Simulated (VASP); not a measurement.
# PaNiGe: relaxation of shape and atoms at fixed volume with LDA

Crystal: PaNiGe.

```
Pa Ni Ge
1.0
     4.02813    0.00000    0.00000
    -2.01407    3.48847    0.00000
     0.00000    0.00000    3.70178
Pa Ni Ge
1 1 1
Direct
  0.00000 0.00000 0.00000
  0.66667 0.33333 0.50000
  0.33333 0.66667 0.50000
```

```
Program                : VASP 6.6.1
Task                   : relaxation of shape and atoms at fixed volume
Functional             : LDA
Potentials or basis    : VASP PAW LDA potentials, release 64 (Pa, Ni, Ge_d)
Cutoff                 : 600 eV
k mesh                 : 10 × 10 × 8
Occupations            : gaussian, width 0.05 eV
Spin                   : collinear spin
Starting moments       : [0.05, 0.05, 0.0] μB
Dipole correction      : no
Further INCAR settings : ALGO = Normal; EDIFF = 1e-07; IBRION = 2; EDIFFG = -0.01; NSW = 60; ISIF = 4
```

| Property | Result |
| --- | --- |
| Energy gained by relaxing | 0.8 meV/atom |
| Ionic steps | 4 |
| Pressure after relaxing | 0.3 GPa |
| Net moment | 0.00 μB per cell |
| Valence electrons inside the program's atomic spheres | Pa 10.69; Ni 9.52; Ge 12.66 |

Step by step:
| step | energy change (eV) | largest force (eV/Å) | pressure (GPa) | volume (Å³) |
| --- | --- | --- | --- | --- |
| 1 | 0.0000 | 0.0000 | 0.53 | 52.02 |
| 2 | -0.0020 | 0.0000 | 0.38 | 52.02 |
| 3 | -0.0022 | 0.0000 | 0.22 | 52.02 |
| 4 | -0.0023 | 0.0000 | 0.26 | 52.02 |

Final structure:
```
Pa Ni Ge
1.0
     4.04539    0.00000    0.00000
    -2.02270    3.50341    0.00000
     0.00000    0.00000    3.67026
Pa Ni Ge
1 1 1
Direct
  0.00000 0.00000 0.00000
  0.66667 0.33333 0.50000
  0.33333 0.66667 0.50000
```

Levels at points of the mesh, in eV from the Fermi level:
Spin up:
```tsv
k point	band 16	band 17	band 18	band 19	band 20	band 21	band 22
(0.00, 0.00, 0.00)	-0.96	-0.84	-0.84	-0.25	0.63	0.75	0.75
(0.50, 0.00, 0.00)	-2.53	-1.05	-0.23	-0.19	0.57	0.68	0.69
(0.00, 0.00, 0.50)	-1.91	-0.41	-0.41	-0.06	0.69	1.23	1.23
(0.50, 0.00, 0.50)	-2.09	-1.76	-1.40	0.10	0.60	0.74	0.90
```
Spin down:
| k point | band 16 | band 17 | band 18 | band 19 | band 20 | band 21 | band 22 |
| --- | --- | --- | --- | --- | --- | --- | --- |
| (0.00, 0.00, 0.00) | -0.96 | -0.84 | -0.84 | -0.25 | 0.63 | 0.75 | 0.75 |
| (0.50, 0.00, 0.00) | -2.53 | -1.05 | -0.23 | -0.19 | 0.57 | 0.68 | 0.69 |
| (0.00, 0.00, 0.50) | -1.91 | -0.41 | -0.41 | -0.06 | 0.69 | 1.23 | 1.23 |
| (0.50, 0.00, 0.50) | -2.09 | -1.76 | -1.40 | 0.10 | 0.60 | 0.74 | 0.90 |

It took 11 min on 1 thread of Intel(R) Xeon(R) Platinum 8259CL CPU @ 2.50GHz (Skylake/Cascade Lake), on a shared host, peak memory 0.34 GiB.

Caveat: spin-orbit coupling is left out, which moves the levels of the heavy elements.
